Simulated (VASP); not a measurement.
# CsBa3 (Pm-3m) in VASP: single point with PBE

Aim: the single point of CsBa3 with PBE.

All numbers are computed with VASP 6.6.1; they aren't measurements. Logs are shortened: lines on timing, memory, paths and dates and some standing lists are left out, and cuts for length are marked.

## Step 1: The cell of the first run

It takes space group Pm-3m (No. 221, cubic). Conventional cell: a = 6.604 Å, b = 6.604 Å, c = 6.604 Å, α = 90.00°, β = 90.00°, γ = 90.00°.

## Step 2: Single point, PBE

The input, INCAR:

```
PREC = Accurate ; ENCUT = 500
EDIFF = 1E-6 ; ISMEAR = -1
SIGMA = 0.16 ; LREAL = F
LASPH = T ; NELM = 120
ALGO = Normal ; ISIF = 2
LWAVE = F ; LCHARG = T
GGA = PE ; LELF = T
LVHAR = T ; NBANDS = 28
GGA_COMPAT = F
```

The input, KPOINTS:

```
regular mesh
0
Gamma
  2 2 2
```

The input, POSCAR:

```
CsBa3
1.0
    6.6043710000      0.0000000000      0.0000000000
    0.0000000000      6.6043710000      0.0000000000
    0.0000000000      0.0000000000      6.6043710000
Cs Ba
1 3
Direct
    0.0000000000      0.0000000000      0.0000000000
    0.0000000000      0.5000000000      0.5000000000
    0.5000000000      0.0000000000      0.5000000000
    0.5000000000      0.5000000000      0.0000000000
```

Potentials or basis: VASP PAW PBE potentials, release 64 (Cs_sv, Ba_sv).

Run with:

```
> cat potpaw_PBE.64/Cs_sv/POTCAR potpaw_PBE.64/Ba_sv/POTCAR > POTCAR
> mpirun -np 1 vasp_std > vasp.out
```

OUTCAR:

```text
PREC = Accurate
   ENCUT = 500
   EDIFF = 1E-6
   ISMEAR = -1
   LREAL = F
   LASPH = T
   NELM = 120
   ISIF = 2
   GGA = PE

 ion  position               nearest neighbor table
   1  0.000  0.000  0.000-
   2  0.000  0.500  0.500-   3 4.67   4 4.67   4 4.67   3 4.67   3 4.67   4 4.67   4 4.67   3 4.67

   3  0.500  0.000  0.500-   2 4.67   4 4.67   4 4.67   2 4.67   4 4.67   4 4.67   2 4.67   2 4.67

   4  0.500  0.500  0.000-   2 4.67   3 4.67   2 4.67   3 4.67   3 4.67   3 4.67   2 4.67   2 4.67

  LATTYP: Found a simple cubic cell.
 ALAT       =     6.6043710000

  Lattice vectors:

 A1 = (   6.6043710000,   0.0000000000,   0.0000000000)
 A2 = (   0.0000000000,   6.6043710000,   0.0000000000)
 A3 = (   0.0000000000,   0.0000000000,   6.6043710000)

Analysis of symmetry for initial positions (statically):
=====================================================================
 Subroutine PRICEL returns:
 Original cell was already a primitive cell.

 Routine SETGRP: Setting up the symmetry group for a
 simple cubic supercell.

 Subroutine GETGRP returns: Found 48 space group operations
 (whereof 48 operations were pure point group operations)
 out of a pool of 48 trial point group operations.

The static configuration has the point symmetry O_h .

Analysis of symmetry for dynamics (positions and initial velocities):
=====================================================================
 Subroutine PRICEL returns:
 Original cell was already a primitive cell.

 Routine SETGRP: Setting up the symmetry group for a
 simple cubic supercell.

 Subroutine GETGRP returns: Found 48 space group operations
 (whereof 48 operations were pure point group operations)
 out of a pool of 48 trial point group operations.

The dynamic configuration has the point symmetry O_h .

 Subroutine INISYM returns: Found 48 space group operations
 (whereof 48 operations are pure point group operations),
 and found     1 'primitive' translations

----------------------------------------------------------------------------------------

                                     Primitive cell

  volume of cell :     288.0676

  direct lattice vectors                    reciprocal lattice vectors
     6.604371000  0.000000000  0.000000000     0.151414874  0.000000000  0.000000000
     0.000000000  6.604371000  0.000000000     0.000000000  0.151414874  0.000000000
     0.000000000  0.000000000  6.604371000     0.000000000  0.000000000  0.151414874

  length of vectors
[... 64 lines left out ...]
   NELM   =    120;   NELMIN=  2; NELMDL= -5     # of ELM steps
   EDIFF  = 0.1E-05   stopping-criterion for ELM
   LREAL  =      F    real-space projection
   EDIFFG = 0.1E-04   stopping-criterion for IOM
   NSW    =      0    number of steps for IOM
   IBRION =     -1    ionic relax: 0-MD 1-quasi-New 2-CG
   NFREE  =      0    steps in history (QN), initial steepest desc. (CG)
   ISIF   =      2    stress and relaxation
   ISYM   =      2    0-nonsym 1-usesym 2-fastsym
   POTIM  = 0.5000    time-step for ionic-motion
   TEBEG  =    0.0;   TEEND  =   0.0 temperature during run
   PSTRESS=    0.0 pullay stress
   NELECT =      39.0000    total number of electrons
   NUPDOWN=      -1.0000    fix difference up-down
   EMIN   =  10.00;   EMAX   =-10.00  energy-range for DOS
   EFERMI =   0.00;   METHOD = LEGACY
   ISMEAR =    -1;   SIGMA  =   0.16  broadening in eV -4-tet -1-fermi 0-gaus
   EFERMI_NEDOS =   21; number of points for ismear=-14 and -15
   IALGO  =     38    algorithm
   IMIX   =      4    mixing-type and parameters
     AMIX     =   0.40;   BMIX     =  1.00
     AMIX_MAG =   1.60;   BMIX_MAG =  1.00
  volume/ion in A,a.u.               =      72.02       485.99
  Fermi-wavevector in a.u.,A,eV,Ry     =   0.840617  1.588536  9.614382  0.706637
  Thomas-Fermi vector in A             =   1.955028
   LORBIT       =      0    0 simple, 1 ext, 2 COOP (PROOUT), +10 PAW based schemes
   GGA     = PE    functional components
   LHFCALC =     F    Hartree Fock is set to
   AEXX    =    0.0000 exact exchange contribution
   IVDW    =     0    specifies the selected vdW correction
   LEPSILON=     F    determine dielectric tensor
   LRPA    =     F    only Hartree local field effects (RPA)
 non-spin polarized calculation
  energy-cutoff  :      500.00
  volume of cell :      288.07
 maximum number of plane-waves:      7400
   NGX = 25   NGY = 25   NGZ = 25

 number of electron      39.0000004 magnetization

 Free energy of the ion-electron system (eV)
  ---------------------------------------------------
  ext. energy  EPLUGINS =         0.00000000
  ---------------------------------------------------
  free energy    TOTEN  =        -6.45560533 eV

  energy without entropy =       -6.01958231  energy(sigma->0) =       -6.23759382

 E-fermi :   1.3117     XC(G=0):  -6.9426

 val. band max:        1.1277271110   @ k =   0.5000   0.5000   0.0000
 cond. band min:       1.3744256015   @ k =   0.5000   0.0000   0.0000
 fundamental gap:      0.2466984904
 Fermi energy:         1.3117429766

 k-point     1 :       0.0000    0.0000    0.0000
  band No.  band energies     occupation
      1     -27.9462      2.00000
      2     -27.9247      2.00000
      3     -27.9247      2.00000
      4     -21.5314      2.00000
      5     -13.1872      2.00000
      6     -13.1872      2.00000
[... 113 lines left out ...]
     27       2.7142      0.00031
     28       3.0781      0.00003

------------------------ aborting loop because EDIFF is reached ----------------------------------------

  FORCE on cell =-STRESS in cart. coord.  units (eV):
  Direction    XX          YY          ZZ          XY          YZ          ZX
  --------------------------------------------------------------------------------------
  -------------------------------------------------------------------------------------
  Total        0.4011980      0.4011980      0.4011980      0.0000000      0.0000000     -0.0000000
  in kB        2.2313871      2.2313871      2.2313871      0.0000000      0.0000000     -0.0000000
  external PRESSURE =       2.2313871 kB  Pullay stress =       0.0000000 kB

 VOLUME and BASIS-vectors are now :
 -----------------------------------------------------------------------------
  energy-cutoff  :      500.00
  volume of cell :      288.07
      direct lattice vectors                 reciprocal lattice vectors
     6.604371000  0.000000000  0.000000000     0.151414874  0.000000000  0.000000000
     0.000000000  6.604371000  0.000000000     0.000000000  0.151414874  0.000000000
     0.000000000  0.000000000  6.604371000     0.000000000  0.000000000  0.151414874

 POSITION                                       TOTAL-FORCE (eV/Angst)
 -----------------------------------------------------------------------------------
      0.00000      0.00000      0.00000         0.000000      0.000000      0.000000
      0.00000      3.30219      3.30219         0.000000      0.000000      0.000000
      3.30219      0.00000      3.30219         0.000000      0.000000      0.000000
      3.30219      3.30219      0.00000         0.000000      0.000000      0.000000
 -----------------------------------------------------------------------------------
    total drift:                                0.000000     -0.000000     -0.000000

  FREE ENERGIE OF THE ION-ELECTRON SYSTEM (eV)
  ---------------------------------------------------
  free  energy   TOTEN  =        -6.4556053321 eV

  energy  without entropy=       -6.0195823067  energy(sigma->0) =       -6.23759382
```

OSZICAR:

```text
N       E                     dE             d eps       ncg     rms          rms(c)
DAV:   1     0.310389753491E+03    0.31039E+03   -0.14908E+04   224   0.107E+03
DAV:   2     0.205307591496E+02   -0.28986E+03   -0.28480E+03   336   0.219E+02
DAV:   3    -0.571467449969E+01   -0.26245E+02   -0.25754E+02   284   0.679E+01
DAV:   4    -0.649576413879E+01   -0.78109E+00   -0.77572E+00   320   0.938E+00
DAV:   5    -0.651148321990E+01   -0.15719E-01   -0.15676E-01   300   0.144E+00    0.232E+00
DAV:   6    -0.646458003782E+01    0.46903E-01   -0.78731E-02   292   0.883E-01    0.133E+00
DAV:   7    -0.645540222574E+01    0.91778E-02   -0.71774E-02   284   0.983E-01    0.244E-01
DAV:   8    -0.645556481485E+01   -0.16259E-03   -0.63082E-03   276   0.356E-01    0.365E-02
DAV:   9    -0.645557882447E+01   -0.14010E-04   -0.23570E-04   336   0.565E-02    0.188E-02
DAV:  10    -0.645560479882E+01   -0.25974E-04   -0.23876E-05   280   0.289E-02    0.715E-03
DAV:  11    -0.645560533213E+01   -0.53332E-06   -0.25387E-06   216   0.911E-03
   1 F= -.64556053E+01 E0= -.62375938E+01  d E =-.436023E+00
```

It took 34 s on 1 thread of Intel Xeon 8481C, shared host; peak memory 0.32 GiB.

What came out:

- Free energy: -6.4556 eV
- Pressure: 0.2 GPa
- Band gap on the k mesh: zero (an odd number of electrons rules out a gap without spin polarisation)

Levels at points of the mesh, in eV from the Fermi level:
```
           k point  band 17  band 18  band 19  band 20  band 21  band 22  band 23  band 24
(0.00, 0.00, 0.00)    -2.50    -0.53    -0.50    -0.50     0.09     0.09     0.09     1.89
(0.50, 0.00, 0.00)    -1.47    -1.22     0.06     0.24     0.52     0.76     0.76     0.84
(0.50, 0.50, 0.00)    -0.62    -0.55    -0.55    -0.18     0.60     0.83     0.83     0.94
(0.50, 0.50, 0.50)    -0.80    -0.80    -0.80    -0.42     0.72     1.11     1.11     1.11
```

Caveat: the k points lie up to 0.48 Å⁻¹ apart, too coarse for converged energies and pressures of a metal; spin-orbit coupling is left out, which moves the levels of the heavy elements.

The gap in the log of VASP goes by the Fermi energy; the results here count the filled bands.